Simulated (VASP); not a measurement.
# CuI in VASP: a series of runs, part 2 of 4

VASP 6.6.1. The steps go on from the part before.

## 4. Single point, PBE (shear xy strain +3.0%)

INCAR

```
ALGO = Normal
EDIFF = 1E-6
ENCUT = 520
GGA = PE
ISIF = 2
ISMEAR = -1
LASPH = True
LCHARG = False
LREAL = False
LWAVE = False
NBANDS = 16
NELM = 60
PREC = Accurate
SIGMA = 0.02
```

KPOINTS

```
k-points
0
Gamma
  8 8 8
```

POSCAR

```
CuI
1.0
    0.0451804342      3.0120289450      3.0120289450
    3.0120289450      0.0451804342      3.0120289450
    3.0572093791      3.0572093791     -0.0000000001
Cu I
1 1
Direct
    0.0034247061      0.0034247061     -0.0034247061
    0.2465752939      0.2465752939      0.2534247061
```

Potentials or basis: VASP PAW PBE potentials, release 64 (Cu, I).

Run with:

```bash
cat potpaw_PBE.64/Cu/POTCAR potpaw_PBE.64/I/POTCAR > POTCAR
mpirun -np 1 vasp_std > vasp.out
```

OUTCAR:

```text
EDIFF = 1E-6
   ENCUT = 520
   GGA = PE
   ISIF = 2
   ISMEAR = -1
   LASPH = True
   LREAL = False
   NELM = 60
   PREC = Accurate

 ion  position               nearest neighbor table
   1  0.003  0.003  0.997-   2 2.61   2 2.61   2 2.61   2 2.61
   2  0.247  0.247  0.253-   1 2.61   1 2.61   1 2.61   1 2.61

  LATTYP: Found a body centered orthorhombic cell.
 ALAT       =     4.1957574015
 B/A-ratio  =     1.0304568528
 C/A-ratio  =     1.4357498096

  Lattice vectors:

 A1 = (   3.0120289449,   0.0451804341,  -3.0120289451)
 A2 = (  -3.0120289450,  -0.0451804342,  -3.0120289450)
 A3 = (   0.0451804342,   3.0120289450,   3.0120289450)

Analysis of symmetry for initial positions (statically):
=====================================================================
 Subroutine PRICEL returns:
 Original cell was already a primitive cell.

 Routine SETGRP: Setting up the symmetry group for a
 body centered orthorhombic supercell.

 Subroutine GETGRP returns: Found  4 space group operations
 (whereof  4 operations were pure point group operations)
 out of a pool of  8 trial point group operations.

The static configuration has the point symmetry C_2v.

Analysis of symmetry for dynamics (positions and initial velocities):
=====================================================================
 Subroutine PRICEL returns:
 Original cell was already a primitive cell.

 Routine SETGRP: Setting up the symmetry group for a
 body centered orthorhombic supercell.

 Subroutine GETGRP returns: Found  4 space group operations
 (whereof  4 operations were pure point group operations)
 out of a pool of  8 trial point group operations.

The dynamic configuration has the point symmetry C_2v.

 Subroutine INISYM returns: Found  4 space group operations
 (whereof  4 operations are pure point group operations),
 and found     1 'primitive' translations

----------------------------------------------------------------------------------------

                                     Primitive cell

  volume of cell :      54.6399

  direct lattice vectors                    reciprocal lattice vectors
     0.045180434  3.012028945  3.012028945    -0.168528996  0.168528996  0.166001061
     3.012028945  0.045180434  3.012028945     0.168528996 -0.168528996  0.166001061
     3.057209379  3.057209379 -0.000000000     0.163547843  0.163547843 -0.166001061

  length of vectors
     4.259891783  4.259891783  4.323546967     0.290448613  0.290448613  0.284696586

  position of ions in fractional coordinates (direct lattice)
     0.003424706  0.003424706  0.996575294
     0.246575294  0.246575294  0.253424706

  ion indices of the primitive-cell ions
   primitive index   ion index
                 1           1
                 2           2

----------------------------------------------------------------------------------------

 KPOINTS: k-points

Automatic generation of k-mesh.
 Grid dimensions read from file:
 generate k-points for:    8    8    8

 Generating k-lattice:

  Cartesian coordinates                     Fractional coordinates (reciprocal lattice)
    -0.021066124  0.021066124  0.020750133     0.125000000  0.000000000 -0.000000000
     0.021066124 -0.021066124  0.020750133     0.000000000  0.125000000 -0.000000000
     0.020443480  0.020443480 -0.020750133    -0.000000000 -0.000000000  0.125000000

  Length of vectors
     0.036306077  0.036306077  0.035587073

  Shift w.r.t. Gamma in fractional coordinates (k-lattice)
     0.000000000  0.000000000  0.000000000

 Subroutine IBZKPT returns following result:
 ===========================================

 Found     95 irreducible k-points:

 Following reciprocal coordinates:
            Coordinates               Weight
  0.000000  0.000000  0.000000      1.000000
  0.125000  0.000000 -0.000000      4.000000
  0.250000  0.000000 -0.000000      4.000000
  0.375000  0.000000 -0.000000      4.000000
  0.500000  0.000000 -0.000000      2.000000
  0.125000  0.125000  0.000000      2.000000
[... 16 lines left out ...]
  0.125000 -0.000000  0.125000      4.000000
  0.250000 -0.000000  0.125000      8.000000
 [... further k-points ...]
   k-points           NKPTS =     95   k-points in BZ     NKDIM =     95   number of bands    NBANDS=     16
   number of dos      NEDOS =    301   number of ions     NIONS =      2
   total plane-waves  NPLWV =  32768
   dimension x,y,z NGX =    32 NGY =   32 NGZ =   32
   dimension x,y,z NGXF=    64 NGYF=   64 NGZF=   64
   ions per type =               1   1
   NGX,Y,Z   is equivalent  to a cutoff of  12.49, 12.49, 12.30 a.u.
   NGXF,Y,Z  is equivalent  to a cutoff of  24.98, 24.98, 24.61 a.u.
 SYSTEM =  unknown system
   PREC   = accura    normal or accurate (medium, high low for compatibility)
   ISTART =      0    job   : 0-new  1-cont  2-samecut
   ICHARG =      2    charge: 1-file 2-atom 10-const
   ISPIN  =      1    spin polarized calculation?
   LNONCOLLINEAR =      F non collinear calculations
   LSORBIT =      F    spin-orbit coupling
   LASPH  =      T    aspherical Exc in radial PAW
   ENCUT  =  520.0 eV  38.22 Ry    6.18 a.u.   7.92  7.92  8.04*2*pi/ulx,y,z
   NELM   =     60;   NELMIN=  2; NELMDL= -5     # of ELM steps
   EDIFF  = 0.1E-05   stopping-criterion for ELM
   LREAL  =      F    real-space projection
   EDIFFG = 0.1E-04   stopping-criterion for IOM
   NSW    =      0    number of steps for IOM
   IBRION =     -1    ionic relax: 0-MD 1-quasi-New 2-CG
   NFREE  =      0    steps in history (QN), initial steepest desc. (CG)
   ISIF   =      2    stress and relaxation
   ISYM   =      2    0-nonsym 1-usesym 2-fastsym
   POTIM  = 0.5000    time-step for ionic-motion
   TEBEG  =    0.0;   TEEND  =   0.0 temperature during run
   PSTRESS=    0.0 pullay stress
   NELECT =      18.0000    total number of electrons
   NUPDOWN=      -1.0000    fix difference up-down
   EMIN   =  10.00;   EMAX   =-10.00  energy-range for DOS
   EFERMI =   0.00;   METHOD = LEGACY
   ISMEAR =    -1;   SIGMA  =   0.02  broadening in eV -4-tet -1-fermi 0-gaus
   EFERMI_NEDOS =   21; number of points for ismear=-14 and -15
   IALGO  =     38    algorithm
   IMIX   =      4    mixing-type and parameters
     AMIX     =   0.40;   BMIX     =  1.00
     AMIX_MAG =   1.60;   BMIX_MAG =  1.00
  volume/ion in A,a.u.               =      27.32       184.36
  Fermi-wavevector in a.u.,A,eV,Ry     =   1.130652  2.136623 17.393345  1.278375
  Thomas-Fermi vector in A             =   2.267349
   LORBIT       =      0    0 simple, 1 ext, 2 COOP (PROOUT), +10 PAW based schemes
   GGA     = PE    functional components
   LHFCALC =     F    Hartree Fock is set to
   AEXX    =    0.0000 exact exchange contribution
   IVDW    =     0    specifies the selected vdW correction
   LEPSILON=     F    determine dielectric tensor
   LRPA    =     F    only Hartree local field effects (RPA)
 non-spin polarized calculation
  energy-cutoff  :      520.00
  volume of cell :       54.64
 maximum number of plane-waves:      1486
   NGX = 15   NGY = 15   NGZ = 17

 number of electron      18.0000000 magnetization

 Free energy of the ion-electron system (eV)
  ---------------------------------------------------
  ext. energy  EPLUGINS =         0.00000000
  ---------------------------------------------------
  free energy    TOTEN  =        -5.55331796 eV

  energy without entropy =       -5.55331796  energy(sigma->0) =       -5.55331796

 E-fermi :   5.0562     XC(G=0):  -9.0290

 val. band max:        4.6621092483   @ k =   0.0000   0.0000   0.0000
 cond. band min:       5.8307152849   @ k =   0.0000   0.0000   0.0000
 fundamental gap:      1.1686060366
 Fermi energy:         5.0562405655

 k-point     1 :       0.0000    0.0000    0.0000
  band No.  band energies     occupation
      1      -9.4691      2.00000
      2       0.8612      2.00000
      3       0.9179      2.00000
      4       0.9818      2.00000
      5       2.7119      2.00000
      6       2.7132      2.00000
[... 8 lines left out ...]
     15      14.2463      0.00000
     16      14.2642      0.00000
[... 419 lines left out ...]
 k-point    24 :       0.2500   -0.0000    0.1250
  band No.  band energies     occupation
      1      -9.2052      2.00000
      2       0.0943      2.00000
      3       0.8585      2.00000
      4       0.8943      2.00000
      5       2.6560      2.00000
      6       2.7374      2.00000
[... 8 lines left out ...]
     15      14.2502      0.00000
     16      14.7147      0.00000

 [... further k-points ...]

------------------------ aborting loop because EDIFF is reached ----------------------------------------

  FORCE on cell =-STRESS in cart. coord.  units (eV):
  Direction    XX          YY          ZZ          XY          YZ          ZX
  --------------------------------------------------------------------------------------
  -------------------------------------------------------------------------------------
  Total        0.3888935      0.3888935      0.3899075     -0.2245248      0.0000000      0.0000000
  in kB       11.4033272     11.4033272     11.4330610     -6.5836265      0.0000000      0.0000000
  external PRESSURE =      11.4132385 kB  Pullay stress =       0.0000000 kB

 VOLUME and BASIS-vectors are now :
 -----------------------------------------------------------------------------
  energy-cutoff  :      520.00
  volume of cell :       54.64
      direct lattice vectors                 reciprocal lattice vectors
     0.045180434  3.012028945  3.012028945    -0.168528996  0.168528996  0.166001061
     3.012028945  0.045180434  3.012028945     0.168528996 -0.168528996  0.166001061
     3.057209379  3.057209379 -0.000000000     0.163547843  0.163547843 -0.166001061

 POSITION                                       TOTAL-FORCE (eV/Angst)
 -----------------------------------------------------------------------------------
      3.05721      3.05721      0.02063         0.000000      0.000000      0.001310
      1.52860      1.52860      1.48538        -0.000000     -0.000000     -0.001310
 -----------------------------------------------------------------------------------
    total drift:                               -0.000003     -0.000003     -0.000433

  FREE ENERGIE OF THE ION-ELECTRON SYSTEM (eV)
  ---------------------------------------------------
  free  energy   TOTEN  =        -5.5533179625 eV

  energy  without entropy=       -5.5533179625  energy(sigma->0) =       -5.55331796
```

OSZICAR:

```text
N       E                     dE             d eps       ncg     rms          rms(c)
DAV:   1     0.100789976716E+03    0.10079E+03   -0.78058E+03  3040   0.120E+03
DAV:   2     0.914449149021E+00   -0.99876E+02   -0.91014E+02  3240   0.227E+02
DAV:   3    -0.557568492031E+01   -0.64901E+01   -0.64096E+01  3992   0.641E+01
DAV:   4    -0.577832034456E+01   -0.20264E+00   -0.20258E+00  4192   0.101E+01
DAV:   5    -0.578229960521E+01   -0.39793E-02   -0.39792E-02  4272   0.141E+00    0.542E+00
DAV:   6    -0.570460314697E+01    0.77696E-01   -0.27697E+00  3144   0.451E+01    0.350E+00
DAV:   7    -0.555436524708E+01    0.15024E+00   -0.66702E-01  3264   0.271E+01    0.174E+00
DAV:   8    -0.555551036088E+01   -0.11451E-02   -0.34738E-02  4800   0.262E+00    0.445E-01
DAV:   9    -0.555312807092E+01    0.23823E-02   -0.93996E-03  3824   0.286E+00    0.123E-01
DAV:  10    -0.555330596985E+01   -0.17790E-03   -0.56275E-04  3976   0.214E-01    0.455E-02
DAV:  11    -0.555331830449E+01   -0.12335E-04   -0.21470E-04  3856   0.412E-01    0.258E-02
DAV:  12    -0.555331851811E+01   -0.21362E-06   -0.17619E-05  4856   0.549E-02    0.214E-02
DAV:  13    -0.555331722439E+01    0.12937E-05   -0.42184E-06  3936   0.613E-02    0.625E-03
DAV:  14    -0.555331796255E+01   -0.73815E-06   -0.28884E-06  3912   0.349E-02
   1 F= -.55533180E+01 E0= -.55533180E+01  d E =-.655978E-11
```

Run time: 77 s. Hardware: 1 thread of Intel Xeon 8259CL, shared host; peak memory 0.24 GiB.

Results:

| Quantity | Value |
| --- | --- |
| Free energy | -5.5533 eV |
| Pressure | 1.1 GPa |
| Band gap on the k mesh | 1.17 eV |

Stress tensor (GPa, compression positive):
```
 1.14 -0.66  0.00
-0.66  1.14  0.00
 0.00  0.00  1.14
```

Levels at points of the mesh, in eV from the valence-band top:
```csv
k point,band 7,band 8,band 9,band 10,band 11,band 12
"(0.00, 0.00, 0.00)",-0.04,-0.02,0.00,1.17,4.67,4.84
"(0.50, 0.00, 0.00)",-1.86,-0.81,-0.73,2.06,5.29,5.32
"(0.50, 0.50, 0.00)",-1.86,-1.62,-1.55,2.53,3.00,9.31
"(0.00, 0.00, 0.50)",-1.89,-0.79,-0.71,2.25,5.43,5.47
"(0.50, 0.00, 0.50)",-1.86,-1.58,-1.58,2.66,2.88,9.20
```

Caveat: the cell differs from its parent crystal (shear xy strain +3.0%); spin-orbit coupling is left out, which moves the levels of the heavy elements.

(Continued in part 3 of 4.)
